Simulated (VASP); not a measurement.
# LaNbF2 (R-3m) in VASP: single point with PBE

Aim: the single point of LaNbF2 with PBE.

Everything below comes from runs of VASP 6.6.1. Logs are shortened: lines on timing, memory, paths and dates and some standing lists are left out, and cuts for length are marked.

**1. The cell of the first run**

Symmetry: R-3m, No. 166, trigonal system. The conventional cell has a = 4.037 Å, b = 4.037 Å, c = 16.936 Å, α = 90.00°, β = 90.00°, γ = 120.00°. La (site symmetry -3m) has 6 F at 2.42 Å within 3.2 Å. Within 2.9 Å of Nb (site symmetry -3m) lie 2 F at 2.18 Å. F (site symmetry 3m) has 1 Nb at 2.18 Å and 3 La at 2.42 Å and 3 F at 2.66 Å within 2.9 Å.

The cell was generated, and may not be a known phase.

**2. Single point, PBE**

INCAR reads:

```
  PREC = Accurate
  ENCUT = 600
  EDIFF = 1E-6
  ISMEAR = 0
  SIGMA = 0.2
  LREAL = F
  LASPH = T
  NELM = 200
  ALGO = Normal
  ISIF = 2
  LWAVE = F
  LCHARG = T
  GGA = PE
  LELF = T
  LVHAR = T
  NBANDS = 27
  GGA_COMPAT = F
  LMAXMIX = 6
```

KPOINTS reads:

```
Automatic mesh
0
Gamma
  5 5 5
```

POSCAR reads:

```
LaNbF2
1.0
    2.0186784454      1.1654845419      5.6454047806
   -2.0186784454      1.1654845419      5.6454047806
    0.0000000000     -2.3309690896      5.6454047794
La Nb F
1 1 2
Direct
    0.0000000000      0.0000000000      0.0000000000
    0.5000000000      0.5000000000      0.5000000000
    0.6287797502      0.6287797502      0.6287797502
    0.3712202498      0.3712202498      0.3712202498
```

Potentials or basis: VASP PAW PBE potentials, release 64 (La, Nb_sv, F).

On the command line:

```sh
> cat potpaw_PBE.64/La/POTCAR potpaw_PBE.64/Nb_sv/POTCAR potpaw_PBE.64/F/POTCAR > POTCAR
> mpirun -np 1 vasp_std > vasp.out
```

OUTCAR:

```text
PREC = Accurate
   ENCUT = 600
   EDIFF = 1E-6
   ISMEAR = 0
   LREAL = F
   LASPH = T
   NELM = 200
   ISIF = 2
   GGA = PE

 ion  position               nearest neighbor table
   1  0.000  0.000  0.000-   3 2.42   4 2.42   3 2.42   3 2.42   4 2.42   4 2.42
   2  0.500  0.500  0.500-   3 2.18   4 2.18
   3  0.629  0.629  0.629-   2 2.18   1 2.42   1 2.42   1 2.42
   4  0.371  0.371  0.371-   2 2.18   1 2.42   1 2.42   1 2.42

  LATTYP: Found a trigonal (rhomboedric) cell.
 ALAT       =     6.1077010421
 COS(alpha) =     0.7815214801

  Lattice vectors:

 A1 = (   2.0186784454,   1.1654845419,   5.6454047806)
 A2 = (  -2.0186784454,   1.1654845419,   5.6454047806)
 A3 = (   0.0000000000,  -2.3309690896,   5.6454047794)

Analysis of symmetry for initial positions (statically):
=====================================================================
 Subroutine PRICEL returns:
 Original cell was already a primitive cell.

 Routine SETGRP: Setting up the symmetry group for a
 trigonal (rhombohedral) supercell.

 Subroutine GETGRP returns: Found 12 space group operations
 (whereof 12 operations were pure point group operations)
 out of a pool of 12 trial point group operations.

The static configuration has the point symmetry D_3d.

Analysis of symmetry for dynamics (positions and initial velocities):
=====================================================================
 Subroutine PRICEL returns:
 Original cell was already a primitive cell.

 Routine SETGRP: Setting up the symmetry group for a
 trigonal (rhombohedral) supercell.

 Subroutine GETGRP returns: Found 12 space group operations
 (whereof 12 operations were pure point group operations)
 out of a pool of 12 trial point group operations.

The dynamic configuration has the point symmetry D_3d.

 Subroutine INISYM returns: Found 12 space group operations
 (whereof 12 operations are pure point group operations),
 and found     1 'primitive' translations

----------------------------------------------------------------------------------------

                                     Primitive cell

  volume of cell :      79.6930

  direct lattice vectors                    reciprocal lattice vectors
     2.018678445  1.165484542  5.645404781     0.247686798  0.143002039  0.059045072
    -2.018678445  1.165484542  5.645404781    -0.247686798  0.143002039  0.059045072
     0.000000000 -2.330969090  5.645404779     0.000000000 -0.286004079  0.059045072

  length of vectors
     6.107701042  6.107701042  6.107701042     0.292035364  0.292035364  0.292035364

  position of ions in fractional coordinates (direct lattice)
     0.000000000  0.000000000  0.000000000
     0.500000000  0.500000000  0.500000000
     0.628779750  0.628779750  0.628779750
     0.371220250  0.371220250  0.371220250

  ion indices of the primitive-cell ions
   primitive index   ion index
                 1           1
                 2           2
                 3           3
                 4           4

----------------------------------------------------------------------------------------

 KPOINTS: Automatic mesh

Automatic generation of k-mesh.
 Grid dimensions read from file:
 generate k-points for:    5    5    5

 Generating k-lattice:

  Cartesian coordinates                     Fractional coordinates (reciprocal lattice)
     0.049537360  0.028600408  0.011809014     0.200000000 -0.000000000  0.000000000
    -0.049537360  0.028600408  0.011809014    -0.000000000  0.200000000  0.000000000
     0.000000000 -0.057200816  0.011809014     0.000000000  0.000000000  0.200000000

  Length of vectors
     0.058407073  0.058407073  0.058407073

  Shift w.r.t. Gamma in fractional coordinates (k-lattice)
     0.000000000  0.000000000  0.000000000

 Subroutine IBZKPT returns following result:
 ===========================================

 Found     19 irreducible k-points:

 Following reciprocal coordinates:
            Coordinates               Weight
  0.000000  0.000000  0.000000      1.000000
  0.200000  0.000000 -0.000000      6.000000
  0.400000  0.000000  0.000000      6.000000
  0.200000  0.200000 -0.000000      6.000000
  0.400000  0.200000 -0.000000     12.000000
 -0.400000  0.200000  0.000000     12.000000
[... 11 lines left out ...]
  0.400000  0.400000  0.400000      2.000000
 -0.400000  0.400000  0.400000      6.000000
   k-points           NKPTS =     19   k-points in BZ     NKDIM =     19   number of bands    NBANDS=     27
   number of dos      NEDOS =    301   number of ions     NIONS =      4
   total plane-waves  NPLWV = 125000
   dimension x,y,z NGX =    50 NGY =   50 NGZ =   50
   dimension x,y,z NGXF=   100 NGYF=  100 NGZF=  100
   ions per type =               1   1   2
   NGX,Y,Z   is equivalent  to a cutoff of  13.61, 13.61, 13.61 a.u.
   NGXF,Y,Z  is equivalent  to a cutoff of  27.22, 27.22, 27.22 a.u.
 SYSTEM =  unknown system
   PREC   = accura    normal or accurate (medium, high low for compatibility)
   ISTART =      0    job   : 0-new  1-cont  2-samecut
   ICHARG =      2    charge: 1-file 2-atom 10-const
   ISPIN  =      1    spin polarized calculation?
   LNONCOLLINEAR =      F non collinear calculations
   LSORBIT =      F    spin-orbit coupling
   LASPH  =      T    aspherical Exc in radial PAW
   ENCUT  =  600.0 eV  44.10 Ry    6.64 a.u.  12.20 12.20 12.20*2*pi/ulx,y,z
   NELM   =    200;   NELMIN=  2; NELMDL= -5     # of ELM steps
   EDIFF  = 0.1E-05   stopping-criterion for ELM
   LREAL  =      F    real-space projection
   EDIFFG = 0.1E-04   stopping-criterion for IOM
   NSW    =      0    number of steps for IOM
   IBRION =     -1    ionic relax: 0-MD 1-quasi-New 2-CG
   NFREE  =      0    steps in history (QN), initial steepest desc. (CG)
   ISIF   =      2    stress and relaxation
   ISYM   =      2    0-nonsym 1-usesym 2-fastsym
   POTIM  = 0.5000    time-step for ionic-motion
   TEBEG  =    0.0;   TEEND  =   0.0 temperature during run
   PSTRESS=    0.0 pullay stress
   NELECT =      38.0000    total number of electrons
   NUPDOWN=      -1.0000    fix difference up-down
   EMIN   =  10.00;   EMAX   =-10.00  energy-range for DOS
   EFERMI =   0.00;   METHOD = LEGACY
   ISMEAR =     0;   SIGMA  =   0.20  broadening in eV -4-tet -1-fermi 0-gaus
   EFERMI_NEDOS =   21; number of points for ismear=-14 and -15
   IALGO  =     38    algorithm
   IMIX   =      4    mixing-type and parameters
     AMIX     =   0.40;   BMIX     =  1.00
     AMIX_MAG =   1.60;   BMIX_MAG =  1.00
  volume/ion in A,a.u.               =      19.92       134.45
  Fermi-wavevector in a.u.,A,eV,Ry     =   1.278977  2.416916 22.256164  1.635782
  Thomas-Fermi vector in A             =   2.411489
   LORBIT       =      0    0 simple, 1 ext, 2 COOP (PROOUT), +10 PAW based schemes
   GGA     = PE    functional components
   LHFCALC =     F    Hartree Fock is set to
   AEXX    =    0.0000 exact exchange contribution
   IVDW    =     0    specifies the selected vdW correction
   LEPSILON=     F    determine dielectric tensor
   LRPA    =     F    only Hartree local field effects (RPA)
 non-spin polarized calculation
 Gauss-broadening in eV      SIGMA  =   0.20
  energy-cutoff  :      600.00
  volume of cell :       79.69
 maximum number of plane-waves:      2682
 NGX is ok and might be reduce to    50

 number of electron      38.0000004 magnetization

 Free energy of the ion-electron system (eV)
  ---------------------------------------------------
  ext. energy  EPLUGINS =         0.00000000
  ---------------------------------------------------
  free energy    TOTEN  =       -25.69252241 eV

  energy without entropy =      -25.57873728  energy(sigma->0) =      -25.63562984

 E-fermi :   7.3075     XC(G=0): -10.0330

 val. band max:        7.2634797033   @ k =  -0.4000   0.4000   0.4000
 cond. band min:       7.3346392943   @ k =   0.4000   0.4000   0.4000
 fundamental gap:      0.0711595910
 Fermi energy:         7.3075101312

 k-point     1 :       0.0000    0.0000    0.0000
  band No.  band energies     occupation
      1     -48.3612      2.00000
      2     -26.2966      2.00000
      3     -24.8257      2.00000
      4     -24.2380      2.00000
      5     -24.2380      2.00000
      6     -19.6842      2.00000
[... 19 lines left out ...]
     26       9.2174      0.00000
     27       9.2390      0.00000

 k-point     2 :       0.2000    0.0000   -0.0000
  band No.  band energies     occupation
      1     -48.3606      2.00000
      2     -26.2187      2.00000
      3     -24.8223      2.00000
      4     -24.2488      2.00000
      5     -24.2409      2.00000
      6     -19.8663      2.00000
[... 19 lines left out ...]
     26       9.1443      0.00000
     27       9.2240      0.00000

 k-point     3 :       0.4000    0.0000    0.0000
  band No.  band energies     occupation
      1     -48.3596      2.00000
      2     -26.0852      2.00000
      3     -24.8159      2.00000
      4     -24.2660      2.00000
      5     -24.2457      2.00000
      6     -20.1653      2.00000
[... 19 lines left out ...]
     26       9.1626      0.00000
     27       9.1857      0.00000

 k-point     4 :       0.2000    0.2000   -0.0000
  band No.  band energies     occupation
      1     -48.3606      2.00000
      2     -26.2209      2.00000
      3     -24.8195      2.00000
      4     -24.2490      2.00000
      5     -24.2410      2.00000
      6     -19.8308      2.00000
[... 19 lines left out ...]
     26       9.1397      0.00000
     27       9.2090      0.00000
[... 366 lines left out ...]
      4     -24.2679      2.00000
      5     -24.2458      2.00000
      6     -19.9610      2.00000
[... 19 lines left out ...]
     26       9.0952      0.00000
     27       9.2090      0.00000

 k-point    18 :       0.4000    0.4000    0.4000
  band No.  band energies     occupation
      1     -48.3612      2.00000
      2     -26.3258      2.00000
      3     -24.7779      2.00000
      4     -24.2380      2.00000
      5     -24.2380      2.00000
      6     -19.6746      2.00000
[... 19 lines left out ...]
     26       9.2384      0.00000
     27       9.2549      0.00000

 k-point    19 :      -0.4000    0.4000    0.4000
  band No.  band energies     occupation
      1     -48.3606      2.00000
      2     -26.2417      2.00000
      3     -24.7871      2.00000
      4     -24.2495      2.00000
      5     -24.2409      2.00000
      6     -19.7399      2.00000
[... 19 lines left out ...]
     26       9.2225      0.00000
     27       9.2428      0.00000

------------------------ aborting loop because EDIFF is reached ----------------------------------------

  FORCE on cell =-STRESS in cart. coord.  units (eV):
  Direction    XX          YY          ZZ          XY          YZ          ZX
  --------------------------------------------------------------------------------------
  -------------------------------------------------------------------------------------
  Total       -0.1614957     -0.1614957     -0.0442382      0.0000000     -0.0000000     -0.0000000
  in kB       -3.2467699     -3.2467699     -0.8893815      0.0000000     -0.0000000     -0.0000000
  external PRESSURE =      -2.4609738 kB  Pullay stress =       0.0000000 kB

 VOLUME and BASIS-vectors are now :
 -----------------------------------------------------------------------------
  energy-cutoff  :      600.00
  volume of cell :       79.69
      direct lattice vectors                 reciprocal lattice vectors
     2.018678445  1.165484542  5.645404781     0.247686798  0.143002039  0.059045072
    -2.018678445  1.165484542  5.645404781    -0.247686798  0.143002039  0.059045072
     0.000000000 -2.330969090  5.645404779     0.000000000 -0.286004079  0.059045072

 POSITION                                       TOTAL-FORCE (eV/Angst)
 -----------------------------------------------------------------------------------
      0.00000      0.00000      0.00000        -0.000000     -0.000000     -0.000000
      0.00000     -0.00000      8.46811         0.000000     -0.000000     -0.000000
      0.00000     -0.00000     10.64915        -0.000000     -0.000000      0.000842
      0.00000     -0.00000      6.28707        -0.000000      0.000000     -0.000842
 -----------------------------------------------------------------------------------
    total drift:                               -0.000000      0.000000     -0.000000

  FREE ENERGIE OF THE ION-ELECTRON SYSTEM (eV)
  ---------------------------------------------------
  free  energy   TOTEN  =       -25.6925224117 eV

  energy  without entropy=      -25.5787372769  energy(sigma->0) =      -25.63562984
```

Wall time 2.5 min (1 thread of Intel Xeon 8481C, shared host); peak memory 0.4 GiB.

Results:

| Quantity | Value |
| --- | --- |
| Free energy | -25.6925 eV |
| Pressure | -0.2 GPa |
| Band gap on the k mesh | zero (bands 19 and 20 overlap by 0.33 eV) |

Caveat: the k points lie up to 0.37 Å⁻¹ apart; spin-orbit coupling is left out, which moves the levels of the heavy elements.

The gap in the log of VASP goes by the Fermi energy; the results here count the filled bands.